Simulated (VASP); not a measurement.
A run of VASP 6.6.1 is set up as follows.

File INCAR:

```
SYSTEM = AlCo
ALGO = Normal
EDIFF = 1E-6
ENCUT = 690
GGA = PE
GGA_COMPAT = .False.
ISIF = 2
ISMEAR = -1
LASPH = .True.
LCHARG = .False.
LREAL = .False.
LWAVE = .False.
NBANDS = 17
NELM = 120
PREC = Accurate
SIGMA = 0.08
```

Contents of KPOINTS:

```
k-points
0
Gamma
  16 16 14
  0 0 0
```

POSCAR

```
AlCo
1.0
    2.4427678304      0.0000000000      0.0000000000
   -1.2213839152      2.1154989967      0.0000000000
    0.0000000000      0.0000000000      3.5164387046
Co Al
1 1
Direct
    0.0000000000      0.0000000000      0.0000000000
    0.3333333333      0.6666666667      0.5000000000
```

Potentials or basis: VASP PAW PBE potentials, release 64 (Co_sv, Al).

Launch:

```sh
$ cat potpaw_PBE.64/Co_sv/POTCAR potpaw_PBE.64/Al/POTCAR > POTCAR
$ mpirun -np 1 vasp_std > vasp.out
```

(1) What does it give for the band gap on the k mesh?

(2) What does it give for the pressure?

Answers

(1) zero (bands 10 and 11 overlap by 2.07 eV).

(2) 88.2 GPa.

Caveat: the cell stands under pressure; the run has no spin polarisation.

The PBE single point behind this (2 atoms in its input) took 34 s on one MPI rank of Intel Xeon 6975P-C (Granite Rapids). The host was shared, so the time is rough.
